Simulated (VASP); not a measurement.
# SiCl (Pm-3m) in VASP: single point with PBE

Aim: the single point of SiCl with PBE.

All numbers are computed with VASP 6.6.1; they aren't measurements. Logs are shortened: lines on timing, memory, paths and dates and some standing lists are left out, and cuts for length are marked.

### Step 1. The cell of the first run

It takes space group Pm-3m (No. 221, cubic). The conventional cell has a = 3.560 Å, b = 3.560 Å, c = 3.560 Å, α = 90.00°, β = 90.00°, γ = 90.00°. Si (site symmetry m-3m) has 8 Cl at 3.08 Å and 6 Si at 3.56 Å within 4.1 Å. Cl (site symmetry m-3m) has 8 Si at 3.08 Å and 6 Cl at 3.56 Å within 4.1 Å.

The cell was generated, and may not be a known phase.

### Step 2. Single point, PBE

Input file INCAR:

```
  PREC = Accurate
  ENCUT = 500
  EDIFF = 1E-6
  ISMEAR = 0
  SIGMA = 0.1
  LREAL = F
  LASPH = T
  NELM = 120
  ALGO = Normal
  ISIF = 2
  LWAVE = F
  LCHARG = F
  GGA = PE
  NBANDS = 12
  GGA_COMPAT = F
```

Input file KPOINTS:

```
Automatic mesh
0
Gamma
  6 6 6
```

Input file POSCAR:

```
SiCl
1.0
    3.5599827800      0.0000000000      0.0000000000
    0.0000000000      3.5599827800      0.0000000000
    0.0000000000      0.0000000000      3.5599827800
Si Cl
1 1
Direct
    0.5000000000      0.5000000000      0.5000000000
    0.0000000000      0.0000000000      0.0000000000
```

Potentials or basis: VASP PAW PBE potentials, release 64 (Si, Cl).

Launch:

```bash
> cat potpaw_PBE.64/Si/POTCAR potpaw_PBE.64/Cl/POTCAR > POTCAR
> mpirun -np 1 vasp_std > vasp.out
```

OUTCAR:

```text
PREC = Accurate
   ENCUT = 500
   EDIFF = 1E-6
   ISMEAR = 0
   LREAL = F
   LASPH = T
   NELM = 120
   ISIF = 2
   GGA = PE

 ion  position               nearest neighbor table
   1  0.500  0.500  0.500-
   2  0.000  0.000  0.000-

  LATTYP: Found a simple cubic cell.
 ALAT       =     3.5599827800

  Lattice vectors:

 A1 = (   3.5599827800,   0.0000000000,   0.0000000000)
 A2 = (   0.0000000000,   3.5599827800,   0.0000000000)
 A3 = (   0.0000000000,   0.0000000000,   3.5599827800)

Analysis of symmetry for initial positions (statically):
=====================================================================
 Subroutine PRICEL returns:
 Original cell was already a primitive cell.

 Routine SETGRP: Setting up the symmetry group for a
 simple cubic supercell.

 Subroutine GETGRP returns: Found 48 space group operations
 (whereof 48 operations were pure point group operations)
 out of a pool of 48 trial point group operations.

The static configuration has the point symmetry O_h .

Analysis of symmetry for dynamics (positions and initial velocities):
=====================================================================
 Subroutine PRICEL returns:
 Original cell was already a primitive cell.

 Routine SETGRP: Setting up the symmetry group for a
 simple cubic supercell.

 Subroutine GETGRP returns: Found 48 space group operations
 (whereof 48 operations were pure point group operations)
 out of a pool of 48 trial point group operations.

The dynamic configuration has the point symmetry O_h .

 Subroutine INISYM returns: Found 48 space group operations
 (whereof 48 operations are pure point group operations),
 and found     1 'primitive' translations

----------------------------------------------------------------------------------------

                                     Primitive cell

  volume of cell :      45.1174

  direct lattice vectors                    reciprocal lattice vectors
     3.559982780  0.000000000  0.000000000     0.280900235  0.000000000  0.000000000
     0.000000000  3.559982780  0.000000000     0.000000000  0.280900235  0.000000000
     0.000000000  0.000000000  3.559982780     0.000000000  0.000000000  0.280900235

  length of vectors
     3.559982780  3.559982780  3.559982780     0.280900235  0.280900235  0.280900235

  position of ions in fractional coordinates (direct lattice)
     0.500000000  0.500000000  0.500000000
     0.000000000  0.000000000  0.000000000

  ion indices of the primitive-cell ions
   primitive index   ion index
                 1           1
                 2           2

----------------------------------------------------------------------------------------

 KPOINTS: Automatic mesh

Automatic generation of k-mesh.
 Grid dimensions read from file:
 generate k-points for:    6    6    6

 Generating k-lattice:

  Cartesian coordinates                     Fractional coordinates (reciprocal lattice)
     0.046816706  0.000000000  0.000000000     0.166666667  0.000000000  0.000000000
     0.000000000  0.046816706  0.000000000     0.000000000  0.166666667  0.000000000
     0.000000000  0.000000000  0.046816706     0.000000000  0.000000000  0.166666667

  Length of vectors
     0.046816706  0.046816706  0.046816706

  Shift w.r.t. Gamma in fractional coordinates (k-lattice)
     0.000000000  0.000000000  0.000000000

 Subroutine IBZKPT returns following result:
 ===========================================

 Found     20 irreducible k-points:

 Following reciprocal coordinates:
            Coordinates               Weight
  0.000000  0.000000  0.000000      1.000000
  0.166667  0.000000  0.000000      6.000000
  0.333333  0.000000  0.000000      6.000000
  0.500000  0.000000  0.000000      3.000000
  0.166667  0.166667  0.000000     12.000000
  0.333333  0.166667  0.000000     24.000000
[... 12 lines left out ...]
  0.500000  0.500000  0.333333      6.000000
  0.500000  0.500000  0.500000      1.000000
   k-points           NKPTS =     20   k-points in BZ     NKDIM =     20   number of bands    NBANDS=     12
   number of dos      NEDOS =    301   number of ions     NIONS =      2
   total plane-waves  NPLWV =  21952
   dimension x,y,z NGX =    28 NGY =   28 NGZ =   28
   dimension x,y,z NGXF=    56 NGYF=   56 NGZF=   56
   ions per type =               1   1
   NGX,Y,Z   is equivalent  to a cutoff of  13.08, 13.08, 13.08 a.u.
   NGXF,Y,Z  is equivalent  to a cutoff of  26.15, 26.15, 26.15 a.u.
 SYSTEM =  unknown system
   PREC   = accura    normal or accurate (medium, high low for compatibility)
   ISTART =      0    job   : 0-new  1-cont  2-samecut
   ICHARG =      2    charge: 1-file 2-atom 10-const
   ISPIN  =      1    spin polarized calculation?
   LNONCOLLINEAR =      F non collinear calculations
   LSORBIT =      F    spin-orbit coupling
   LASPH  =      T    aspherical Exc in radial PAW
   ENCUT  =  500.0 eV  36.75 Ry    6.06 a.u.   6.49  6.49  6.49*2*pi/ulx,y,z
   NELM   =    120;   NELMIN=  2; NELMDL= -5     # of ELM steps
   EDIFF  = 0.1E-05   stopping-criterion for ELM
   LREAL  =      F    real-space projection
   EDIFFG = 0.1E-04   stopping-criterion for IOM
   NSW    =      0    number of steps for IOM
   IBRION =     -1    ionic relax: 0-MD 1-quasi-New 2-CG
   NFREE  =      0    steps in history (QN), initial steepest desc. (CG)
   ISIF   =      2    stress and relaxation
   ISYM   =      2    0-nonsym 1-usesym 2-fastsym
   POTIM  = 0.5000    time-step for ionic-motion
   TEBEG  =    0.0;   TEEND  =   0.0 temperature during run
   PSTRESS=    0.0 pullay stress
   NELECT =      11.0000    total number of electrons
   NUPDOWN=      -1.0000    fix difference up-down
   EMIN   =  10.00;   EMAX   =-10.00  energy-range for DOS
   EFERMI =   0.00;   METHOD = LEGACY
   ISMEAR =     0;   SIGMA  =   0.10  broadening in eV -4-tet -1-fermi 0-gaus
   EFERMI_NEDOS =   21; number of points for ismear=-14 and -15
   IALGO  =     38    algorithm
   IMIX   =      4    mixing-type and parameters
     AMIX     =   0.40;   BMIX     =  1.00
     AMIX_MAG =   1.60;   BMIX_MAG =  1.00
  volume/ion in A,a.u.               =      22.56       152.23
  Fermi-wavevector in a.u.,A,eV,Ry     =   1.022723  1.932665 14.231169  1.045961
  Thomas-Fermi vector in A             =   2.156417
   LORBIT       =      0    0 simple, 1 ext, 2 COOP (PROOUT), +10 PAW based schemes
   GGA     = PE    functional components
   LHFCALC =     F    Hartree Fock is set to
   AEXX    =    0.0000 exact exchange contribution
   IVDW    =     0    specifies the selected vdW correction
   LEPSILON=     F    determine dielectric tensor
   LRPA    =     F    only Hartree local field effects (RPA)
 non-spin polarized calculation
 Gauss-broadening in eV      SIGMA  =   0.10
  energy-cutoff  :      500.00
  volume of cell :       45.12
 maximum number of plane-waves:      1189
 NGX is ok and might be reduce to    28

 number of electron      11.0000004 magnetization

 Free energy of the ion-electron system (eV)
  ---------------------------------------------------
  ext. energy  EPLUGINS =         0.00000000
  ---------------------------------------------------
  free energy    TOTEN  =        -6.04617640 eV

  energy without entropy =       -6.04346994  energy(sigma->0) =       -6.04482317

 E-fermi :   4.9095     XC(G=0):  -9.3620

 val. band max:        4.7513050916   @ k =   0.3333   0.0000   0.0000
 cond. band min:       4.9732745050   @ k =   0.5000   0.1667   0.1667
 fundamental gap:      0.2219694134
 Fermi energy:         4.9095446014

 k-point     1 :       0.0000    0.0000    0.0000
  band No.  band energies     occupation
      1     -11.6809      2.00000
      2      -2.5246      2.00000
      3       0.9280      2.00000
      4       0.9280      2.00000
      5       0.9280      2.00000
      6       8.0744      0.00000
      7       8.0744      0.00000
      8       8.0744      0.00000
      9       8.9077      0.00000
     10       8.9077      0.00000
     11      15.7384      0.00000
     12      15.7404      0.00000

 k-point     2 :       0.1667    0.0000    0.0000
  band No.  band energies     occupation
      1     -11.5808      2.00000
      2      -2.8855      2.00000
      3       1.0493      2.00000
      4       1.0493      2.00000
      5       1.0518      2.00000
      6       6.6373      0.00000
      7       7.7730      0.00000
      8       7.7730      0.00000
      9       9.2195      0.00000
     10      10.6108      0.00000
     11      15.6267      0.00000
     12      15.6268      0.00000

 k-point     3 :       0.3333    0.0000    0.0000
  band No.  band energies     occupation
      1     -11.3636      2.00000
      2      -3.6168      2.00000
      3       1.3213      2.00000
      4       1.3213      2.00000
      5       1.6618      2.00000
      6       4.7513      1.97477
      7       7.1411      0.00000
      8       7.1411      0.00000
      9      10.1428      0.00000
     10      13.4513      0.00000
     11      13.9512      0.00000
     12      15.8022      0.00000

 k-point     4 :       0.5000    0.0000    0.0000
  band No.  band energies     occupation
      1     -11.2446      2.00000
      2      -3.9797      2.00000
      3       1.4765      2.00000
      4       1.4765      2.00000
      5       2.5170      2.00000
      6       3.4299      2.00000
      7       6.8089      0.00000
      8       6.8089      0.00000
      9      11.3293      0.00000
     10      12.1790      0.00000
     11      15.5253      0.00000
     12      16.1814      0.00000

 k-point     5 :       0.1667    0.1667    0.0000
  band No.  band energies     occupation
      1     -11.4867      2.00000
      2      -3.0058      2.00000
      3       0.2606      2.00000
      4       1.1612      2.00000
      5       1.7992      2.00000
      6       6.0040      0.00000
      7       7.1265      0.00000
      8       7.6213      0.00000
      9      10.2240      0.00000
     10      11.5139      0.00000
     11      14.2826      0.00000
     12      14.5415      0.00000
[... 168 lines left out ...]
      1     -10.9042      2.00000
      2      -2.2323      2.00000
      3      -0.0651      2.00000
      4      -0.0651      2.00000
      5       0.8122      2.00000
      6       4.5866      2.00000
      7       4.5866      2.00000
      8       6.1014      0.00000
      9      12.5541      0.00000
     10      13.9047      0.00000
     11      13.9047      0.00000
     12      17.0836      0.00000

 k-point    18 :       0.5000    0.3333    0.3333
  band No.  band energies     occupation
      1     -10.8295      2.00000
      2      -1.8606      2.00000
      3      -0.2506      2.00000
      4       0.2242      2.00000
      5       0.2757      2.00000
      6       3.9075      2.00000
      7       4.6486      1.99978
      8       5.5483      0.00000
      9      12.8063      0.00000
     10      13.9253      0.00000
     11      14.1672      0.00000
     12      17.5758      0.00000

 k-point    19 :       0.5000    0.5000    0.3333
  band No.  band energies     occupation
      1     -10.7610      2.00000
      2      -0.9951      2.00000
      3      -0.4317      2.00000
      4      -0.4317      2.00000
      5       0.3384      2.00000
      6       4.1159      2.00000
      7       4.1159      2.00000
      8       4.3065      2.00000
      9      13.5900      0.00000
     10      14.3332      0.00000
     11      14.3332      0.00000
     12      17.7185      0.00000

 k-point    20 :       0.5000    0.5000    0.5000
  band No.  band energies     occupation
      1     -10.6967      2.00000
      2      -0.5679      2.00000
      3      -0.0494      2.00000
      4      -0.0494      2.00000
      5      -0.0494      2.00000
      6       3.3593      2.00000
      7       3.3593      2.00000
      8       3.3593      2.00000
      9      14.8738      0.00000
     10      14.8738      0.00000
     11      14.8738      0.00000
     12      19.7064      0.00000

------------------------ aborting loop because EDIFF is reached ----------------------------------------

  FORCE on cell =-STRESS in cart. coord.  units (eV):
  Direction    XX          YY          ZZ          XY          YZ          ZX
  --------------------------------------------------------------------------------------
  -------------------------------------------------------------------------------------
  Total       -1.3048297     -1.3048297     -1.3048297      0.0000000      0.0000000      0.0000000
  in kB      -46.3362325    -46.3362325    -46.3362325      0.0000000      0.0000000      0.0000000
  external PRESSURE =     -46.3362325 kB  Pullay stress =       0.0000000 kB

 VOLUME and BASIS-vectors are now :
 -----------------------------------------------------------------------------
  energy-cutoff  :      500.00
  volume of cell :       45.12
      direct lattice vectors                 reciprocal lattice vectors
     3.559982780  0.000000000  0.000000000     0.280900235  0.000000000  0.000000000
     0.000000000  3.559982780  0.000000000     0.000000000  0.280900235  0.000000000
     0.000000000  0.000000000  3.559982780     0.000000000  0.000000000  0.280900235

 POSITION                                       TOTAL-FORCE (eV/Angst)
 -----------------------------------------------------------------------------------
      1.77999      1.77999      1.77999         0.000000      0.000000      0.000000
      0.00000      0.00000      0.00000         0.000000      0.000000      0.000000
 -----------------------------------------------------------------------------------
    total drift:                               -0.000000      0.000000     -0.000000

  FREE ENERGIE OF THE ION-ELECTRON SYSTEM (eV)
  ---------------------------------------------------
  free  energy   TOTEN  =        -6.0461763988 eV

  energy  without entropy=       -6.0434699387  energy(sigma->0) =       -6.04482317
```

It took 6.6 s on 1 thread of Intel Xeon (Emerald Rapids), shared host; peak memory 0.15 GiB.

What came out:

| Item | Value |
| --- | --- |
| Free energy | -6.0462 eV |
| Pressure | -4.6 GPa |
| Band gap on the k mesh | zero (an odd number of electrons rules out a gap without spin polarisation) |

Caveat: the cell stands under tension; an odd number of electrons without spin polarisation forces a metal; a magnetic or distorted state may lie lower.

The gap in the log of VASP goes by the Fermi energy; the results here count the filled bands.